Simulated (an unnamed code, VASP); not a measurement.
# One calculation of BiO, two programs

File INCAR:

```
SYSTEM = BiO
PREC = Accurate
ENCUT = 600
EDIFF = 1E-6
ISMEAR = -1
SIGMA = 0.05
LREAL = .FALSE.
LASPH = .TRUE.
NELM = 120
ALGO = Normal
ISIF = 2
LWAVE = .FALSE.
LCHARG = .FALSE.
NBANDS = 18
GGA_COMPAT = .FALSE.
```

KPOINTS

```
Automatic mesh
0
G
  8 8 8
  0 0 0
```

Contents of POSCAR:

```
BiO
1.0
    1.9590728313      1.1310712265      3.0585898092
   -1.9590728313      1.1310712265      3.0585898092
    0.0000000000     -2.2621424530      3.0585898092
Bi O
1 1
Direct
    0.0072720000      0.0072720000      0.0072720000
    0.2677280000      0.2677280000      0.2677280000
```

Contents of input.yaml:

```yaml
crystal:
  lattice:
    - [1.9590728313, 1.1310712265, 3.0585898092]
    - [-1.9590728313, 1.1310712265, 3.0585898092]
    - [0.0, -2.262142453, 3.0585898092]
  atoms:
    - { symbol: Bi, position: [0.007272, 0.007272, 0.007272] }
    - { symbol: O, position: [0.267728, 0.267728, 0.267728] }
kpoints:
  mp_grid: { grid: [8, 8, 8] }
scf:
  occupations: { method: fermi_dirac, width: 0.05 }
hamiltonian:
  xc: lda
  pseudopotentials: { kind: all_electron, lapw: { basis_error: 0.001 } }
output:
  forces: true
  stress: true
  eigenvalues: true
```

Change from the starting cell: volume scaled by 0.94.

Alike in both runs: task single point; functional LDA; k mesh 8 × 8 × 8; occupations fermi-dirac, width 0.05 eV; no spin polarisation.

|  | VASP | unnamed code |
| --- | --- | --- |
| version | VASP 6.6.1 | unnamed code |
| potentials or method | VASP PAW LDA potentials, release 64 (Bi_d, O), cutoff 600 eV | all-electron LAPW, scalar-relativistic |

```csv
,VASP,unnamed code,unnamed code less VASP
gap on the k mesh at the Fermi level (eV),none,none,-
pressure (GPa),0.2,0.0,-0.16
"traceless stress, the component that is largest in VASP (GPa)",-0.23,-0.19,+0.045
rms of the force components (eV/Å),0.008,0.009,+0.0005
```

LDA's correlation is that of Perdew and Zunger in VASP and of Perdew and Wang (1992) in the unnamed code. Atom by atom the forces differ by 0.001 eV/Å (rms over components). A gap of «none» marks a metal or a gap that the smearing closes. The unnamed code ran all-electron here, and VASP with PAW potentials.

Spin-orbit coupling is off throughout.

Cost of the runs:

|  | VASP | unnamed code |
| --- | --- | --- |
| wall time | not given | 11 s |
| run on | 1 core | 1 thread |
| processor | Intel Xeon 8259CL | AMD EPYC 9R45 (Zen 5) |
| launch command | `mpirun -np 1 vasp_std > vasp.out` | `dft run input.yaml --threads 1 --pin off --max-ram 3072MiB --backend cpu --events-out ev --progress --plain --runs-dir out` |

Each run was timed once on a shared host, so it is rough. A time includes anything else that the run computed. The unnamed code was a development build.
